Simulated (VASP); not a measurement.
# LaNbF3 (P6/mmm) in VASP: single point with PBE

Aim: the single point of LaNbF3 with PBE.

Program: VASP 6.6.1. These are calculated values, not measurements. Logs are shortened: lines on timing, memory, paths and dates and some standing lists are left out, and cuts for length are marked.

## Step 1: The cell of the first run

It takes space group P6/mmm (No. 191, hexagonal). The conventional cell has a = 4.431 Å, b = 4.431 Å, c = 6.068 Å, α = 90.00°, β = 90.00°, γ = 120.00°. La (site symmetry 6/mmm) has 2 Nb at 3.03 Å and 12 F at 3.76 Å within 4.0 Å. Within 2.9 Å of Nb (site symmetry 6/mmm) lie 6 F at 2.22 Å. Within 2.9 Å of F (site symmetry mmm) lie 4 F at 2.22 Å and 2 Nb at 2.22 Å.

The cell was generated, and may not be a known phase.

## Step 2: Single point, PBE

File INCAR:

```
  ALGO = Normal
  EDIFF = 1E-6
  ENCUT = 600
  GGA = PE
  GGA_COMPAT = False
  ISIF = 2
  ISMEAR = 0
  LASPH = True
  LCHARG = False
  LMAXMIX = 6
  LREAL = False
  LWAVE = False
  NBANDS = 30
  NELM = 200
  PREC = Accurate
  SIGMA = 0.2
```

File KPOINTS:

```
k-points
0
Gamma
  4 4 3
```

File POSCAR:

```
LaNbF3
1.0
    4.4305194553     -0.0000000029      0.0000000000
   -2.2152597251      3.8369424017      0.0000000000
    0.0000000000      0.0000000000      6.0681576095
La Nb F
1 1 3
Direct
    0.0000000000      0.0000000000      0.5000000000
    0.0000000000      0.0000000000      0.0000000000
    0.5000000000      0.0000000000      0.0000000000
    0.0000000000      0.5000000000      0.0000000000
    0.5000000000      0.5000000000      0.0000000000
```

Potentials or basis: VASP PAW PBE potentials, release 64 (La, Nb_sv, F).

On the command line:

```sh
$ cat potpaw_PBE.64/La/POTCAR potpaw_PBE.64/Nb_sv/POTCAR potpaw_PBE.64/F/POTCAR > POTCAR
$ mpirun -np 1 vasp_std > vasp.out
```

OUTCAR:

```text
EDIFF = 1E-6
   ENCUT = 600
   GGA = PE
   ISIF = 2
   ISMEAR = 0
   LASPH = True
   LREAL = False
   NELM = 200
   PREC = Accurate

 ion  position               nearest neighbor table
   1  0.000  0.000  0.500-   2 3.03   2 3.03
   2  0.000  0.000  0.000-   4 2.22   4 2.22   3 2.22   3 2.22   5 2.22   5 2.22   1 3.03   1 3.03

   3  0.500  0.000  0.000-   2 2.22   2 2.22
   4  0.000  0.500  0.000-   2 2.22   2 2.22
   5  0.500  0.500  0.000-   2 2.22   2 2.22

  LATTYP: Found a hexagonal cell.
 ALAT       =     4.4305194553
 C/A-ratio  =     1.3696266704

  Lattice vectors:

 A1 = (   4.4305194553,  -0.0000000029,   0.0000000000)
 A2 = (  -2.2152597251,   3.8369424017,   0.0000000000)
 A3 = (   0.0000000000,   0.0000000000,   6.0681576095)

Analysis of symmetry for initial positions (statically):
=====================================================================
 Subroutine PRICEL returns:
 Original cell was already a primitive cell.

 Routine SETGRP: Setting up the symmetry group for a
 hexagonal supercell.

 Subroutine GETGRP returns: Found 24 space group operations
 (whereof 24 operations were pure point group operations)
 out of a pool of 24 trial point group operations.

The static configuration has the point symmetry D_6h.

Analysis of symmetry for dynamics (positions and initial velocities):
=====================================================================
 Subroutine PRICEL returns:
 Original cell was already a primitive cell.

 Routine SETGRP: Setting up the symmetry group for a
 hexagonal supercell.

 Subroutine GETGRP returns: Found 24 space group operations
 (whereof 24 operations were pure point group operations)
 out of a pool of 24 trial point group operations.

The dynamic configuration has the point symmetry D_6h.

 Subroutine INISYM returns: Found 24 space group operations
 (whereof 24 operations are pure point group operations),
 and found     1 'primitive' translations

----------------------------------------------------------------------------------------

                                     Primitive cell

  volume of cell :     103.1565

  direct lattice vectors                    reciprocal lattice vectors
     4.430519455 -0.000000003  0.000000000     0.225707168  0.130312094  0.000000000
    -2.215259725  3.836942402  0.000000000     0.000000000  0.260624189  0.000000000
     0.000000000  0.000000000  6.068157610     0.000000000  0.000000000  0.164794665

  length of vectors
     4.430519455  4.430519455  6.068157610     0.260624189  0.260624189  0.164794665

  position of ions in fractional coordinates (direct lattice)
     0.000000000  0.000000000  0.500000000
     0.000000000  0.000000000  0.000000000
     0.500000000  0.000000000  0.000000000
     0.000000000  0.500000000  0.000000000
     0.500000000  0.500000000  0.000000000

  ion indices of the primitive-cell ions
   primitive index   ion index
                 1           1
                 2           2
                 3           3
                 4           4
                 5           5

----------------------------------------------------------------------------------------

 KPOINTS: k-points

Automatic generation of k-mesh.
 Grid dimensions read from file:
 generate k-points for:    4    4    3

 Generating k-lattice:

  Cartesian coordinates                     Fractional coordinates (reciprocal lattice)
     0.056426792  0.032578024  0.000000000     0.250000000  0.000000000  0.000000000
     0.000000000  0.065156047  0.000000000     0.000000000  0.250000000  0.000000000
     0.000000000  0.000000000  0.054931555     0.000000000  0.000000000  0.333333333

  Length of vectors
     0.065156047  0.065156047  0.054931555

  Shift w.r.t. Gamma in fractional coordinates (k-lattice)
     0.000000000  0.000000000  0.000000000

 Subroutine IBZKPT returns following result:
 ===========================================

 Found      8 irreducible k-points:

 Following reciprocal coordinates:
            Coordinates               Weight
  0.000000  0.000000  0.000000      1.000000
  0.250000  0.000000  0.000000      6.000000
  0.500000  0.000000  0.000000      3.000000
  0.250000  0.250000  0.000000      6.000000
  0.000000  0.000000  0.333333      2.000000
  0.250000  0.000000  0.333333     12.000000
  0.500000  0.000000  0.333333      6.000000
  0.250000  0.250000  0.333333     12.000000
   k-points           NKPTS =      8   k-points in BZ     NKDIM =      8   number of bands    NBANDS=     30
   number of dos      NEDOS =    301   number of ions     NIONS =      5
   total plane-waves  NPLWV =  62208
   dimension x,y,z NGX =    36 NGY =   36 NGZ =   48
   dimension x,y,z NGXF=    72 NGYF=   72 NGZF=   96
   ions per type =               1   1   3
   NGX,Y,Z   is equivalent  to a cutoff of  13.51, 13.51, 13.15 a.u.
   NGXF,Y,Z  is equivalent  to a cutoff of  27.02, 27.02, 26.30 a.u.
 SYSTEM =  unknown system
   PREC   = accura    normal or accurate (medium, high low for compatibility)
   ISTART =      0    job   : 0-new  1-cont  2-samecut
   ICHARG =      2    charge: 1-file 2-atom 10-const
   ISPIN  =      1    spin polarized calculation?
   LNONCOLLINEAR =      F non collinear calculations
   LSORBIT =      F    spin-orbit coupling
   LASPH  =      T    aspherical Exc in radial PAW
   ENCUT  =  600.0 eV  44.10 Ry    6.64 a.u.   8.85  8.85 12.12*2*pi/ulx,y,z
   NELM   =    200;   NELMIN=  2; NELMDL= -5     # of ELM steps
   EDIFF  = 0.1E-05   stopping-criterion for ELM
   LREAL  =      F    real-space projection
   EDIFFG = 0.1E-04   stopping-criterion for IOM
   NSW    =      0    number of steps for IOM
   IBRION =     -1    ionic relax: 0-MD 1-quasi-New 2-CG
   NFREE  =      0    steps in history (QN), initial steepest desc. (CG)
   ISIF   =      2    stress and relaxation
   ISYM   =      2    0-nonsym 1-usesym 2-fastsym
   POTIM  = 0.5000    time-step for ionic-motion
   TEBEG  =    0.0;   TEEND  =   0.0 temperature during run
   PSTRESS=    0.0 pullay stress
   NELECT =      45.0000    total number of electrons
   NUPDOWN=      -1.0000    fix difference up-down
   EMIN   =  10.00;   EMAX   =-10.00  energy-range for DOS
   EFERMI =   0.00;   METHOD = LEGACY
   ISMEAR =     0;   SIGMA  =   0.20  broadening in eV -4-tet -1-fermi 0-gaus
   EFERMI_NEDOS =   21; number of points for ismear=-14 and -15
   IALGO  =     38    algorithm
   IMIX   =      4    mixing-type and parameters
     AMIX     =   0.40;   BMIX     =  1.00
     AMIX_MAG =   1.60;   BMIX_MAG =  1.00
  volume/ion in A,a.u.               =      20.63       139.23
  Fermi-wavevector in a.u.,A,eV,Ry     =   1.241595  2.346275 20.974184  1.541559
  Thomas-Fermi vector in A             =   2.375986
   LORBIT       =      0    0 simple, 1 ext, 2 COOP (PROOUT), +10 PAW based schemes
   GGA     = PE    functional components
   LHFCALC =     F    Hartree Fock is set to
   AEXX    =    0.0000 exact exchange contribution
   IVDW    =     0    specifies the selected vdW correction
   LEPSILON=     F    determine dielectric tensor
   LRPA    =     F    only Hartree local field effects (RPA)
 non-spin polarized calculation
 Gauss-broadening in eV      SIGMA  =   0.20
  energy-cutoff  :      600.00
  volume of cell :      103.16
 maximum number of plane-waves:      3461
 NGX is ok and might be reduce to    36

 number of electron      45.0000016 magnetization

 Free energy of the ion-electron system (eV)
  ---------------------------------------------------
  ext. energy  EPLUGINS =         0.00000000
  ---------------------------------------------------
  free energy    TOTEN  =       -27.14719779 eV

  energy without entropy =      -27.03775593  energy(sigma->0) =      -27.09247686

 E-fermi :   5.1340     XC(G=0):  -9.1357

 val. band max:        5.0405768129   @ k =   0.2500   0.2500   0.0000
 cond. band min:       5.2123869006   @ k =   0.2500   0.2500   0.0000
 fundamental gap:      0.1718100877
 Fermi energy:         5.1340352071

 k-point     1 :       0.0000    0.0000    0.0000
  band No.  band energies     occupation
      1     -50.9545      2.00000
      2     -28.3579      2.00000
      3     -27.1608      2.00000
      4     -27.1608      2.00000
      5     -26.5950      2.00000
      6     -19.3980      2.00000
[... 22 lines left out ...]
     29       6.5427      0.00000
     30       6.5818      0.00000

 k-point     2 :       0.2500    0.0000    0.0000
  band No.  band energies     occupation
      1     -50.9538      2.00000
      2     -28.3502      2.00000
      3     -27.2231      2.00000
      4     -27.1789      2.00000
      5     -26.5938      2.00000
      6     -19.0819      2.00000
[... 22 lines left out ...]
     29       6.5728      0.00000
     30       6.6203      0.00000

 k-point     3 :       0.5000    0.0000    0.0000
  band No.  band energies     occupation
      1     -50.9532      2.00000
      2     -28.3425      2.00000
      3     -27.2834      2.00000
      4     -27.1968      2.00000
      5     -26.5926      2.00000
      6     -18.4988      2.00000
[... 22 lines left out ...]
     29       6.6210      0.00000
     30       6.6364      0.00000

 k-point     4 :       0.2500    0.2500    0.0000
  band No.  band energies     occupation
      1     -50.9532      2.00000
      2     -28.3426      2.00000
      3     -27.2621      2.00000
      4     -27.2188      2.00000
      5     -26.5926      2.00000
      6     -18.6180      2.00000
[... 22 lines left out ...]
     29       6.5854      0.00000
     30       6.5997      0.00000

 k-point     5 :       0.0000    0.0000    0.3333
  band No.  band energies     occupation
      1     -50.9545      2.00000
      2     -28.3825      2.00000
      3     -27.1607      2.00000
      4     -27.1607      2.00000
      5     -26.5575      2.00000
      6     -19.3988      2.00000
[... 22 lines left out ...]
     29       6.4714      0.00000
     30       6.4939      0.00000

 k-point     6 :       0.2500    0.0000    0.3333
  band No.  band energies     occupation
      1     -50.9538      2.00000
      2     -28.3748      2.00000
      3     -27.2230      2.00000
      4     -27.1788      2.00000
      5     -26.5562      2.00000
      6     -19.0825      2.00000
[... 22 lines left out ...]
     29       6.5196      0.00000
     30       6.5505      0.00000

 k-point     7 :       0.5000    0.0000    0.3333
  band No.  band energies     occupation
      1     -50.9532      2.00000
      2     -28.3672      2.00000
      3     -27.2834      2.00000
      4     -27.1968      2.00000
      5     -26.5550      2.00000
      6     -18.4986      2.00000
[... 22 lines left out ...]
     29       6.6074      0.00000
     30       6.6815      0.00000

 k-point     8 :       0.2500    0.2500    0.3333
  band No.  band energies     occupation
      1     -50.9532      2.00000
      2     -28.3672      2.00000
      3     -27.2621      2.00000
      4     -27.2187      2.00000
      5     -26.5550      2.00000
      6     -18.6181      2.00000
[... 22 lines left out ...]
     29       6.5295      0.00000
     30       6.6739      0.00000

------------------------ aborting loop because EDIFF is reached ----------------------------------------

  FORCE on cell =-STRESS in cart. coord.  units (eV):
  Direction    XX          YY          ZZ          XY          YZ          ZX
  --------------------------------------------------------------------------------------
  -------------------------------------------------------------------------------------
  Total       -0.1841498     -0.1841498      0.0669713     -0.0000000      0.0000000      0.0000000
  in kB       -2.8601259     -2.8601259      1.0401657     -0.0000000      0.0000000      0.0000000
  external PRESSURE =      -1.5600287 kB  Pullay stress =       0.0000000 kB

 VOLUME and BASIS-vectors are now :
 -----------------------------------------------------------------------------
  energy-cutoff  :      600.00
  volume of cell :      103.16
      direct lattice vectors                 reciprocal lattice vectors
     4.430519455 -0.000000003  0.000000000     0.225707168  0.130312094  0.000000000
    -2.215259725  3.836942402  0.000000000     0.000000000  0.260624189  0.000000000
     0.000000000  0.000000000  6.068157610     0.000000000  0.000000000  0.164794665

 POSITION                                       TOTAL-FORCE (eV/Angst)
 -----------------------------------------------------------------------------------
      0.00000      0.00000      3.03408         0.000000      0.000000      0.000000
      0.00000      0.00000      0.00000         0.000000      0.000000      0.000000
      2.21526     -0.00000      0.00000        -0.000000      0.000000      0.000000
     -1.10763      1.91847      0.00000         0.000000      0.000000      0.000000
      1.10763      1.91847      0.00000         0.000000      0.000000      0.000000
 -----------------------------------------------------------------------------------
    total drift:                                0.000000      0.000000     -0.000000

  FREE ENERGIE OF THE ION-ELECTRON SYSTEM (eV)
  ---------------------------------------------------
  free  energy   TOTEN  =       -27.1471977905 eV

  energy  without entropy=      -27.0377559272  energy(sigma->0) =      -27.09247686
```

Run time: 51 s. Hardware: 1 thread of Intel Xeon 8481C, shared host; peak memory 0.26 GiB.

Results:

```
Free energy            : -27.1472 eV
Pressure               : -0.2 GPa
Band gap on the k mesh : zero (an odd number of electrons rules out a gap without spin polarisation)
```

Stress tensor (GPa, compression positive):
```
-0.29  0.00  0.00
 0.00 -0.29  0.00
 0.00  0.00  0.10
```

Levels at points of the mesh, in eV from the Fermi level:
```tsv
k point	band 20	band 21	band 22	band 23	band 24	band 25	band 26	band 27
(0.00, 0.00, 0.00)	-1.79	-1.79	-1.52	-0.69	-0.69	0.88	0.88	1.09
(0.50, 0.00, 0.00)	-2.04	-1.94	-0.55	-0.19	0.14	1.21	1.22	1.36
```

Caveat: the k points lie up to 0.41 Å⁻¹ apart, too coarse for converged energies and pressures of a metal; spin-orbit coupling is left out, which moves the levels of the heavy elements; an odd number of electrons without spin polarisation forces a metal; a magnetic or distorted state may lie lower.

The gap in the log of VASP goes by the Fermi energy; the results here count the filled bands.